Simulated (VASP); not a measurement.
# Co (Pm-3m) in VASP: notebook, part 2 of 2

VASP 6.6.1. The steps go on from the part before.

## Step 3: Single point, PBEsol (volume scaled by 1.08)

The input, INCAR:

```
PREC = Accurate ; ENCUT = 520
EDIFF = 1E-7 ; ISMEAR = -1
SIGMA = 0.1 ; LREAL = False
LASPH = True ; NELM = 80
ALGO = Normal ; ISIF = 2
LWAVE = False ; LCHARG = False
GGA = PS ; NBANDS = 10
```

The input, KPOINTS:

```
Automatic mesh
0
Gamma
  16 16 16
```

The input, POSCAR:

```
Co
1.0
    2.3083076110      0.0000000000      0.0000000000
    0.0000000000      2.3083076110      0.0000000000
    0.0000000000      0.0000000000      2.3083076110
Co
1
Direct
    0.0000000000      0.0000000000      0.0000000000
```

Potentials or basis: VASP PAW PBE potentials, release 64 (Co).

Command:

```
> cat potpaw_PBE.64/Co/POTCAR > POTCAR
> mpirun -np 1 vasp_std > vasp.out
```

OUTCAR:

```text
PREC = Accurate
   ENCUT = 520
   EDIFF = 1E-7
   ISMEAR = -1
   LREAL = False
   LASPH = True
   NELM = 80
   ISIF = 2
   GGA = PS

 ion  position               nearest neighbor table
   1  0.000  0.000  0.000-

  LATTYP: Found a simple cubic cell.
 ALAT       =     2.3083076110

  Lattice vectors:

 A1 = (   2.3083076110,   0.0000000000,   0.0000000000)
 A2 = (   0.0000000000,   2.3083076110,   0.0000000000)
 A3 = (   0.0000000000,   0.0000000000,   2.3083076110)

Analysis of symmetry for initial positions (statically):
=====================================================================
 Subroutine PRICEL returns:
 Original cell was already a primitive cell.

 Routine SETGRP: Setting up the symmetry group for a
 simple cubic supercell.

 Subroutine GETGRP returns: Found 48 space group operations
 (whereof 48 operations were pure point group operations)
 out of a pool of 48 trial point group operations.

The static configuration has the point symmetry O_h .

Analysis of symmetry for dynamics (positions and initial velocities):
=====================================================================
 Subroutine PRICEL returns:
 Original cell was already a primitive cell.

 Routine SETGRP: Setting up the symmetry group for a
 simple cubic supercell.

 Subroutine GETGRP returns: Found 48 space group operations
 (whereof 48 operations were pure point group operations)
 out of a pool of 48 trial point group operations.

The dynamic configuration has the point symmetry O_h .

 Subroutine INISYM returns: Found 48 space group operations
 (whereof 48 operations are pure point group operations),
 and found     1 'primitive' translations

----------------------------------------------------------------------------------------

                                     Primitive cell
[... 105 lines left out ...]
   EFERMI_NEDOS =   21; number of points for ismear=-14 and -15
   IALGO  =     38    algorithm
   IMIX   =      4    mixing-type and parameters
     AMIX     =   0.40;   BMIX     =  1.00
     AMIX_MAG =   1.60;   BMIX_MAG =  1.00
  volume/ion in A,a.u.               =      12.30        83.00
  Fermi-wavevector in a.u.,A,eV,Ry     =   1.475238  2.787795 29.610714  2.176326
  Thomas-Fermi vector in A             =   2.589911
   LORBIT       =      0    0 simple, 1 ext, 2 COOP (PROOUT), +10 PAW based schemes
   GGA     = PS    functional components
   LHFCALC =     F    Hartree Fock is set to
   AEXX    =    0.0000 exact exchange contribution
   IVDW    =     0    specifies the selected vdW correction
   LEPSILON=     F    determine dielectric tensor
   LRPA    =     F    only Hartree local field effects (RPA)
 non-spin polarized calculation
  energy-cutoff  :      520.00
  volume of cell :       12.30
 maximum number of plane-waves:       342
 NGX is ok and might be reduce to    18
   NGX =  9   NGY =  9   NGZ =  9

 number of electron       9.0000012 magnetization

 Free energy of the ion-electron system (eV)
  ---------------------------------------------------
  ext. energy  EPLUGINS =         0.00000000
  ---------------------------------------------------
  free energy    TOTEN  =        -6.68551909 eV

  energy without entropy =       -6.58671784  energy(sigma->0) =       -6.63611847

 E-fermi :   8.3344     XC(G=0): -12.7657

 val. band max:        8.3342991229   @ k =   0.5000   0.2500   0.0000
 cond. band min:       8.3361690652   @ k =   0.4375   0.1875   0.1250
 fundamental gap:      0.0018699423
 Fermi energy:         8.3344460721

 k-point     1 :       0.0000    0.0000    0.0000
  band No.  band energies     occupation
      1       0.2898      2.00000
      2       4.8967      2.00000
      3       4.8967      2.00000
      4       8.8001      0.01882
      5       8.8001      0.01882
      6       8.8001      0.01882
      7      28.1726      0.00000
      8      28.1726      0.00000
      9      28.1726      0.00000
     10      32.1546      0.00000
[... 287 lines left out ...]
 k-point    24 :       0.5000    0.1250    0.0000
  band No.  band energies     occupation
      1       4.9335      2.00000
      2       5.6862      2.00000
      3       6.0676      2.00000
      4       7.5774      1.99897
      5       8.7374      0.03494
      6       8.9577      0.00392
      7      13.0169      0.00000
      8      29.7905      0.00000
      9      32.0429      0.00000
     10      34.2784      0.00000

 [... further k-points ...]
[... 5 lines left out ...]
  --------------------------------------------------------------------------------------
  -------------------------------------------------------------------------------------
  Total       -1.0648752     -1.0648752     -1.0648752      0.0000000     -0.0000000      0.0000000
  in kB     -138.7165326   -138.7165326   -138.7165326      0.0000000     -0.0000000      0.0000000
  external PRESSURE =    -138.7165326 kB  Pullay stress =       0.0000000 kB

 VOLUME and BASIS-vectors are now :
 -----------------------------------------------------------------------------
  energy-cutoff  :      520.00
  volume of cell :       12.30
      direct lattice vectors                 reciprocal lattice vectors
     2.308307611  0.000000000  0.000000000     0.433217824  0.000000000  0.000000000
     0.000000000  2.308307611  0.000000000     0.000000000  0.433217824  0.000000000
     0.000000000  0.000000000  2.308307611     0.000000000  0.000000000  0.433217824

 POSITION                                       TOTAL-FORCE (eV/Angst)
 -----------------------------------------------------------------------------------
      0.00000      0.00000      0.00000         0.000000      0.000000      0.000000
 -----------------------------------------------------------------------------------
    total drift:                                0.000000      0.000000     -0.000000

  FREE ENERGIE OF THE ION-ELECTRON SYSTEM (eV)
  ---------------------------------------------------
  free  energy   TOTEN  =        -6.6855190931 eV

  energy  without entropy=       -6.5867178426  energy(sigma->0) =       -6.63611847
```

Wall time 33 s (1 thread of AMD EPYC 7R13, shared host); peak memory 0.1 GiB.

What came out:

```
Free energy : -6.6855 eV
Pressure    : -13.9 GPa
```

Caveat: the cell differs from its parent crystal (volume scaled by 1.08); the PAW data sets were made with another functional, which shifts forces and pressure a little; the run has no spin polarisation. Spin polarisation is off, so any magnetic state and its effect on volume and gap are missing.

## Step 4: Single point, PBEsol (volume scaled by 1.12)

The input, INCAR:

```
SYSTEM = Co
PREC = Accurate
ENCUT = 520
EDIFF = 1E-7
ISMEAR = -1
SIGMA = 0.1
LREAL = .False.
LASPH = .True.
NELM = 100
ALGO = Normal
ISIF = 2
LWAVE = .False.
LCHARG = .True.
GGA = PS
LELF = .True.
LVHAR = .True.
NBANDS = 10
```

The input, KPOINTS:

```
Automatic mesh
0
Gamma
  16 16 16
  0 0 0
```

The input, POSCAR:

```
Co
1.0
    2.3364604785      0.0000000000      0.0000000000
    0.0000000000      2.3364604785      0.0000000000
    0.0000000000      0.0000000000      2.3364604785
Co
1
Direct
    0.0000000000      0.0000000000      0.0000000000
```

Command:

```
> cat potpaw_PBE.64/Co/POTCAR > POTCAR
> mpirun -np 1 vasp_std > vasp.out
```

Run time: 31 s. Hardware: 1 thread of AMD EPYC 7R13, shared host; peak memory 0.1 GiB.

Results (log left out):

```
Free energy : -6.6393 eV
Pressure    : -18.4 GPa
```

Levels at points of the mesh, in eV from the Fermi level:
| k point | band 1 | band 2 | band 3 | band 4 | band 5 | band 6 | band 7 | band 8 | band 9 |
| --- | --- | --- | --- | --- | --- | --- | --- | --- | --- |
| (0.00, 0.00, 0.00) | -7.82 | -3.27 | -3.27 | 0.44 | 0.44 | 0.44 | 19.40 | 19.40 | 19.40 |
| (0.50, 0.00, 0.00) | -3.64 | -2.78 | -1.00 | -0.75 | -0.75 | 0.54 | 4.42 | 23.71 | 26.31 |
| (0.50, 0.50, 0.00) | -3.98 | -2.39 | -0.51 | -0.51 | 1.25 | 5.31 | 5.31 | 11.54 | 12.12 |
| (0.50, 0.50, 0.50) | -2.92 | -2.92 | -2.92 | 1.32 | 1.32 | 12.06 | 12.06 | 12.06 | 13.30 |

Caveat: the cell differs from its parent crystal (volume scaled by 1.12); the PAW data sets were made with another functional, which shifts forces and pressure a little; the run has no spin polarisation. Spin polarisation is off, so any magnetic state and its effect on volume and gap are missing.

## Step 5: Relaxation of cell and atoms, PBEsol

This run uses another cell than the first one, of 11.96 Å³/atom, 1.050 times its volume.

The input, INCAR:

```
ALGO = Normal ; EDIFF = 1E-6
EDIFFG = -0.01 ; ENCUT = 600
GGA = PS ; IBRION = 2
ISIF = 3 ; ISMEAR = -1
LASPH = T ; LCHARG = F
LREAL = F ; LWAVE = F
NELM = 80 ; NSW = 80
PREC = Accurate ; SIGMA = 0.1
```

The input, KPOINTS:

```
k-points
0
Gamma
  14 14 14
```

The input, POSCAR:

```
Co
1.0
    2.2868488050      0.0000000000      0.0000000000
    0.0000000000      2.2868488050      0.0000000000
    0.0000000000      0.0000000000      2.2868488050
Co
1
Direct
    0.0000000000      0.0000000000      0.0000000000
```

Command:

```
> cat potpaw_PBE.64/Co/POTCAR > POTCAR
> mpirun -np 1 vasp_std > vasp.out
```

Run time: 40 s. Hardware: 1 thread of AMD EPYC 7R13, shared host; peak memory 0.11 GiB.

The run converged. Its results:

```yaml
Free_energy: -6.7320 eV
Relaxed_volume: 11.33 Å³/atom
Relaxed_cell: a = 2.246 Å, b = 2.246 Å, c = 2.246 Å, α = 90.00°, β = 90.00°, γ = 90.00°
Space_group_after_relaxing_to_0.05_Å: Pm-3m (No. 221)
Energy_gained_by_relaxing: 20.5 meV/atom
Ionic_steps: 3
Pressure_after_relaxing: -0.1 GPa
```

The path:
```
step  energy change (eV)  largest force (eV/Å)  pressure (GPa)  volume (Å³)
   1              0.0000                0.0000           -9.86        11.96
   2              0.0021                0.0000           12.75        10.73
   3             -0.0205                0.0000           -0.08        11.33
```

Final structure:
```
Co
1.0
     2.24622    0.00000    0.00000
     0.00000    2.24622    0.00000
     0.00000    0.00000    2.24622
Co
1
Direct
  0.00000 0.00000 0.00000
```

Levels at points of the mesh, in eV from the Fermi level:
```tsv
k point	band 1	band 2	band 3	band 4	band 5	band 6	band 7	band 8
(0.00, 0.00, 0.00)	-8.57	-3.86	-3.86	0.52	0.52	0.52	20.84	20.84
(0.50, 0.00, 0.00)	-4.09	-3.28	-1.32	-0.91	-0.91	0.65	5.13	24.77
(0.50, 0.50, 0.00)	-4.77	-2.77	-0.61	-0.61	1.49	5.68	5.68	12.32
(0.50, 0.50, 0.50)	-3.50	-3.50	-3.50	1.56	1.56	13.28	13.28	13.28
```

Caveat: the PAW data sets were made with another functional, which shifts forces and pressure a little; the run has no spin polarisation. Spin polarisation is off, so any magnetic state and its effect on volume and gap are missing.

## Step 6: Overview

```csv
task,cell,k mesh,cutoff (eV),gap on the mesh (eV),pressure (GPa)
single point,"a = 2.250 Å, 1 atom",16 × 16 × 16,520,none,-0.9
single point,"a = 2.308 Å, 1 atom",16 × 16 × 16,520,none,-13.9
single point,"a = 2.336 Å, 1 atom",16 × 16 × 16,520,none,-18.4
relaxation of cell and atoms,"relaxed from a = 2.287 Å, 1 atom",14 × 14 × 14,600,none,-0.1
```

Alike in all rows: level PBEsol; potentials or basis VASP PAW PBE potentials, release 64 (Co); no spin polarisation; smearing fermi-dirac 0.1 eV.

Caveats: the PAW data sets were made with another functional, which shifts forces and pressure a little; the run has no spin polarisation.

Total energies depend on the potentials used, so only differences within one code and one set of settings carry meaning.
